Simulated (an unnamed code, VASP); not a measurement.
## GaOs4 in VASP and in the unnamed code

```
CELL_PARAMETERS angstrom
4.04077 -3.74837 0.00000
4.04077 3.74837 0.00000
0.00000 0.00000 2.72553
ATOMIC_POSITIONS crystal
Ga 0.00000 0.00000 0.50000
Os 0.29506 0.70494 0.00000
Os 0.70494 0.29506 0.00000
Os 0.69144 0.69144 0.50000
Os 0.30856 0.30856 0.50000
```

Alike in both runs: functional PBE; k mesh 6 × 6 × 12; occupations gaussian, width 0.1 eV; no spin polarisation.

The unnamed code relaxed the structure, and its values are those at the end. VASP's run is a single point on that final structure, the one shown.

|  | VASP | unnamed code |
| --- | --- | --- |
| version | VASP 6.6.1 | unnamed code |
| potentials or method | VASP PAW PBE potentials, release 64 (Ga_d, Os) | scalar-relativistic, plane waves, PAW |
| plane-wave cutoff (eV) | 520 | 420 |
| valence electrons in the cell | 45 | 77 |

VASP gave:

| Property | Result |
| --- | --- |
| gap on the k mesh at the Fermi level (eV) | none |
| pressure (GPa) | -0.1 |
| rms of the force components (eV/Å) | 0.017 |

Task: What did the unnamed code give for the same quantities?

Result: gap on the k mesh at the Fermi level (eV): none; pressure (GPa): 0.0; rms of the force components (eV/Å): 0.001.

A gap of «none» marks a metal or a gap that the smearing closes. VASP's potentials hold 45 valence electrons a cell and the unnamed code's 77, so a difference there can come from the potentials and not from the codes.

Spin-orbit coupling is off throughout.

Cost of the runs:

|  | VASP | unnamed code |
| --- | --- | --- |
| wall time | not given | 235 s |
| run on | 1 core | 1 thread |
| processor | AMD EPYC 9R45 (Zen 5) | Intel Xeon at 2.7 GHz |
| launch command | `mpirun -np 1 vasp_std > vasp.out` | `dft run input.yaml --threads 1 --pin off --max-ram 2560MiB --backend cpu --events-out ev --progress --plain --runs-dir out` |

Each time is that of a single run on a shared host, so it is rough. The unnamed code's time covers its whole relaxation, of 12 steps. The unnamed code was a development build. These times show the scale of the cost.
